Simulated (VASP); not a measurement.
The system is ZrC3.

```
Zr C
1.0
     0.00000    2.81266    2.81266
     2.81266    0.00000    2.81266
     2.81266    2.81266    0.00000
Zr C
1 3
Direct
  0.00000 0.00000 0.00000
  0.50000 0.50000 0.50000
  0.25000 0.25000 0.25000
  0.75000 0.75000 0.75000
```

| Quantity | Value |
| --- | --- |
| Program | VASP 6.6.1 |
| Task | relaxation of cell and atoms |
| Functional | PBE |
| Potentials or basis | VASP PAW PBE potentials, release 64 (Zr_sv, C) |
| Cutoff | 600 eV |
| k mesh | 6 × 6 × 6 |
| Occupations | gaussian, width 0.1 eV |
| Spin | no spin polarisation |

At the start: pressure -13.3 GPa; volume 11.13 Å³/atom.

Question: How do energy, volume and symmetry change on relaxing?

Answer: Over 3 steps the energy falls by 40.8 meV/atom and the volume is 10.22 Å³/atom (-8.2 %); space group Fm-3m (No. 225, to 0.1 Å) before and after.

The path:
```
step  energy change (eV)  largest force (eV/Å)  pressure (GPa)  volume (Å³)
   1              0.0000                0.0000          -13.29        44.50
   2             -0.0993                0.0000           10.50        38.82
   3             -0.1633                0.0000           -0.04        40.86
```

Final structure:
```
Zr C
1.0
     0.00000    2.73374    2.73374
     2.73374    0.00000    2.73374
     2.73374    2.73374    0.00000
Zr C
1 3
Direct
  0.00000 0.00000 0.00000
  0.50000 0.50000 0.50000
  0.25000 0.25000 0.25000
  0.75000 0.75000 0.75000
```

The PBE cell relaxation behind this (4 atoms in its input) took 67 s of wall time on one MPI rank of Intel Xeon 8259CL. Launch command: `mpirun -np 1 vasp_std > vasp.out`. The host was shared, so the time is rough.
